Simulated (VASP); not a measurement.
# GaSb in VASP: single point with PBE+D3(BJ)

Aim: the single point of GaSb with PBE+D3(BJ).

Everything below comes from runs of VASP 6.6.1. Logs are shortened: lines on timing, memory, paths and dates and some standing lists are left out, and cuts for length are marked.

**1. The cell of the first run**

The cell holds a slab with vacuum, 4 atoms: a = 4.349 Å, b = 4.349 Å, c = 18.910 Å, α = 90.00°, β = 90.00°, γ = 120.00°.

**2. Single point, PBE+D3(BJ) (layers slid over each other)**

The input, INCAR:

```
SYSTEM = GaSb
PREC = Accurate ; ENCUT = 400
EDIFF = 1E-6 ; ISMEAR = 0
SIGMA = 0.05 ; LREAL = .FALSE.
LASPH = .TRUE. ; NELM = 120
ALGO = Normal ; ISIF = 2
LWAVE = .FALSE. ; LCHARG = .FALSE.
LDIPOL = .TRUE. ; IDIPOL = 3
DIPOL = 0.5 0.5 0.381 ; GGA = PE
IVDW = 12 ; NBANDS = 26
GGA_COMPAT = .FALSE. ; NELMDL = -8
```

The input, KPOINTS:

```
regular mesh
0
G
  6 6 1
  0 0 0
```

The input, POSCAR:

```
GaSb
1.0
    4.3491655765      0.0000000000      0.0000000000
   -2.1745827882      3.7664878745      0.0000000000
    0.0000000000      0.0000000000     18.9102903910
Ga Sb
2 2
Direct
    0.3333333333      0.6666666667      0.2752546411
    0.0000000000      1.2222222222      0.5240686518
    0.6666666667      0.3333333333      0.2379656741
    0.3333333333      0.8888888889      0.4867796848
```

Potentials or basis: VASP PAW PBE potentials, release 64 (Ga_d, Sb).

Started as:

```bash
$ cat potpaw_PBE.64/Ga_d/POTCAR potpaw_PBE.64/Sb/POTCAR > POTCAR
$ mpirun -np 1 vasp_std > vasp.out
```

OUTCAR:

```text
SYSTEM = GaSb
   PREC = Accurate
   ENCUT = 400
   EDIFF = 1E-6
   ISMEAR = 0
   LREAL = .FALSE.
   LASPH = .TRUE.
   NELM = 120
   ISIF = 2
   GGA = PE
   IVDW = 12
   NELMDL = -8
 IVDW          = 12

 ion  position               nearest neighbor table
   1  0.333  0.667  0.275-   3 2.61   3 2.61   3 2.61
   2  0.000  0.222  0.524-   4 2.61   4 2.61   4 2.61
   3  0.667  0.333  0.238-   1 2.61   1 2.61   1 2.61
   4  0.333  0.889  0.487-   2 2.61   2 2.61   2 2.61

  LATTYP: Found a hexagonal cell.
 ALAT       =     4.3491655765
 C/A-ratio  =     4.3480272384

  Lattice vectors:

 A1 = (   4.3491655765,   0.0000000000,   0.0000000000)
 A2 = (  -2.1745827882,   3.7664878745,   0.0000000000)
 A3 = (   0.0000000000,   0.0000000000,  18.9102903910)

Analysis of symmetry for initial positions (statically):
=====================================================================
 Subroutine PRICEL returns:
 Original cell was already a primitive cell.

 Routine SETGRP: Setting up the symmetry group for a
 hexagonal supercell.

 Subroutine GETGRP returns: Found  1 space group operations
 (whereof  1 operations were pure point group operations)
 out of a pool of 24 trial point group operations.

The static configuration has the point symmetry C_1 .

Analysis of symmetry for dynamics (positions and initial velocities):
=====================================================================
 Subroutine PRICEL returns:
 Original cell was already a primitive cell.

 Routine SETGRP: Setting up the symmetry group for a
 hexagonal supercell.

 Subroutine GETGRP returns: Found  1 space group operations
 (whereof  1 operations were pure point group operations)
 out of a pool of 24 trial point group operations.

The dynamic configuration has the point symmetry C_1 .

 Subroutine INISYM returns: Found  1 space group operations
 (whereof  1 operations are pure point group operations),
 and found     1 'primitive' translations

----------------------------------------------------------------------------------------

                                     Primitive cell

  volume of cell :     309.7710

  direct lattice vectors                    reciprocal lattice vectors
     4.349165576  0.000000000  0.000000000     0.229929163  0.132749664  0.000000000
    -2.174582788  3.766487875  0.000000000     0.000000000  0.265499328  0.000000000
     0.000000000  0.000000000 18.910290391     0.000000000  0.000000000  0.052881261
[... 87 lines left out ...]
   IBRION =     -1    ionic relax: 0-MD 1-quasi-New 2-CG
   NFREE  =      0    steps in history (QN), initial steepest desc. (CG)
   ISIF   =      2    stress and relaxation
   ISYM   =      2    0-nonsym 1-usesym 2-fastsym
   POTIM  = 0.5000    time-step for ionic-motion
   TEBEG  =    0.0;   TEEND  =   0.0 temperature during run
   PSTRESS=    0.0 pullay stress
   NELECT =      36.0000    total number of electrons
   NUPDOWN=      -1.0000    fix difference up-down
   EMIN   =  10.00;   EMAX   =-10.00  energy-range for DOS
   EFERMI =   0.00;   METHOD = LEGACY
   ISMEAR =     0;   SIGMA  =   0.05  broadening in eV -4-tet -1-fermi 0-gaus
   EFERMI_NEDOS =   21; number of points for ismear=-14 and -15
   IALGO  =     38    algorithm
   IMIX   =      4    mixing-type and parameters
     AMIX     =   0.40;   BMIX     =  1.00
     AMIX_MAG =   1.60;   BMIX_MAG =  1.00
  volume/ion in A,a.u.               =      77.44       522.61
  Fermi-wavevector in a.u.,A,eV,Ry     =   0.798906  1.509713  8.683919  0.638250
  Thomas-Fermi vector in A             =   1.905907
   LORBIT       =      0    0 simple, 1 ext, 2 COOP (PROOUT), +10 PAW based schemes
   GGA     = PE    functional components
   LHFCALC =     F    Hartree Fock is set to
   AEXX    =    0.0000 exact exchange contribution
   IVDW    =    12    specifies the selected vdW correction
   LEPSILON=     F    determine dielectric tensor
   LRPA    =     F    only Hartree local field effects (RPA)
 non-spin polarized calculation
 Gauss-broadening in eV      SIGMA  =   0.05
  energy-cutoff  :      400.00
  volume of cell :      309.77
 maximum number of plane-waves:      5661
   NGX = 15   NGY = 15   NGZ = 61

 number of electron      35.9999982 magnetization

 dipolmoment           0.000000      0.000000     -0.101723 electrons x Angstroem

 Free energy of the ion-electron system (eV)
  ---------------------------------------------------
  ext. energy  EPLUGINS =         0.00000000
  ---------------------------------------------------
  free energy    TOTEN  =       -13.21881350 eV

  energy without entropy =      -13.21881339  energy(sigma->0) =      -13.21881345

 E-fermi :  -1.0466     XC(G=0):  -4.2630

 val. band max:       -1.2051328664   @ k =   0.0000   0.0000   0.0000
 cond. band min:      -0.8923871542   @ k =   0.0000   0.0000   0.0000
 fundamental gap:      0.3127457123
 Fermi energy:        -1.0465613425

 k-point     1 :       0.0000    0.0000    0.0000
  band No.  band energies     occupation
      1     -16.4013      2.00000
      2     -16.3470      2.00000
      3     -16.3467      2.00000
      4     -16.2843      2.00000
      5     -16.2830      2.00000
      6     -15.7833      2.00000
[... 569 lines left out ...]
     25       4.7098      0.00000
     26       4.9220      0.00000

------------------------ aborting loop because EDIFF is reached ----------------------------------------

 vacuum level on the upper side and lower side of the slab       (xc-potential included)        -0.551         0.532

 Edisp (eV)   -0.74074

 E8    (eV) :    -0.3553

  FORCE on cell =-STRESS in cart. coord.  units (eV):
  Direction    XX          YY          ZZ          XY          YZ          ZX
  --------------------------------------------------------------------------------------
  -------------------------------------------------------------------------------------
  Total      -0.12997    -0.09938    -0.92910     0.04125    -0.19525     0.06577
  in kB      -0.67225    -0.51399    -4.80543     0.21336    -1.00985     0.34018
  external pressure =       -2.00 kB  Pullay stress =        0.00 kB

 VOLUME and BASIS-vectors are now :
 -----------------------------------------------------------------------------
  energy-cutoff  :      400.00
  volume of cell :      309.77
      direct lattice vectors                 reciprocal lattice vectors
     4.349165576  0.000000000  0.000000000     0.229929163  0.132749664  0.000000000
    -2.174582788  3.766487875  0.000000000     0.000000000  0.265499328  0.000000000
     0.000000000  0.000000000 18.910290391     0.000000000  0.000000000  0.052881261

 POSITION                                       TOTAL-FORCE (eV/Angst)
 -----------------------------------------------------------------------------------
     -0.00000      2.51099      5.20515        -0.014333      0.009681      0.188860
     -0.48324      0.83700      9.91029        -0.007366      0.026245      0.003740
      2.17458      1.25550      4.50000        -0.003290      0.037616      0.010457
     -0.48324      3.34799      9.20515         0.024989     -0.073541     -0.203056
 -----------------------------------------------------------------------------------
    total drift:                                0.000552     -0.000516      0.000152

  FREE ENERGIE OF THE ION-ELECTRON SYSTEM (eV)
  ---------------------------------------------------
  free  energy   TOTEN  =       -13.9595554039 eV

  energy  without entropy=      -13.9595552856  energy(sigma->0) =      -13.95955534

 vacuum level on the upper side and lower side of the slab         2.800         3.911
```

stdout:

```text
POSCAR found type information on POSCAR GaSb
 POSCAR found :  2 types and       4 ions
 scaLAPACK will be used
 LDA part: xc-table for (Slater+PW92), standard interpolation
 POSCAR, INCAR and KPOINTS ok, starting setup
 FFT: planning ... GRIDC
 FFT: planning ... GRID_SOFT
 FFT: planning ... GRID
 WAVECAR not read
 entering main loop
```

Run time: 2.3 min. Hardware: 1 thread of Intel Xeon (Emerald Rapids), shared host; peak memory 0.35 GiB.

Results:

| Quantity | Value |
| --- | --- |
| Free energy | -13.9596 eV |
| Largest force | 0.217 eV/Å |
| Band gap on the k mesh | 0.31 eV |
| Dispersion energy per atom | -0.185 eV |

Forces in eV/Å, atoms in the order of the input:
```
Ga  -0.014  0.010  0.189
Ga  -0.007  0.026  0.004
Sb  -0.003  0.038  0.010
Sb   0.025 -0.074 -0.203
```

Caveat: the cell differs from its parent crystal (layers slid over each other); semilocal functionals underestimate gaps, and a narrow one can read as zero; spin-orbit coupling is left out, which moves the levels of the heavy elements.
